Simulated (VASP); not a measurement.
**Ta: single point with PBE**

Crystal: Ta.

```
Ta
1.0
     3.32020    0.00000    0.00000
     0.00000    3.32020    0.00000
     0.00000    0.00000    3.32020
Ta
2
Direct
  0.00000 0.00000 0.00000
  0.50000 0.50000 0.50000
```

```yaml
Program: VASP 6.6.1
Task: single point
Functional: PBE
Potentials_or_basis: VASP PAW PBE potentials, release 64 (Ta_pv)
Cutoff: 520 eV
k_mesh: 12 × 12 × 12
Occupations: fermi-dirac, width 0.1 eV
Spin: no spin polarisation
```

```json
{"Pressure": "0.1 GPa", "Band gap on the k mesh": "zero (bands 11 and 12 overlap by 2.73 eV)"}
```

Levels at points of the mesh, in eV from the Fermi level:
| k point | band 8 | band 9 | band 10 | band 11 | band 12 | band 13 | band 14 | band 15 |
| --- | --- | --- | --- | --- | --- | --- | --- | --- |
| (0.00, 0.00, 0.00) | -3.72 | -3.72 | 0.72 | 0.72 | 0.72 | 3.94 | 3.94 | 6.70 |
| (0.50, 0.00, 0.00) | -3.72 | -0.90 | -0.90 | 1.23 | 1.23 | 1.23 | 1.23 | 3.14 |
| (0.50, 0.50, 0.00) | -4.32 | -1.51 | -1.51 | 1.50 | 1.50 | 3.81 | 3.81 | 4.82 |
| (0.50, 0.50, 0.50) | -1.23 | -1.23 | -1.23 | -1.23 | -1.23 | 4.99 | 4.99 | 4.99 |

Run time: 57 s on 1 thread of Oxide Virtual Turin-like Processor, on a shared host, peak memory 0.15 GiB.

Caveat: spin-orbit coupling is left out, which moves the levels of the heavy elements.
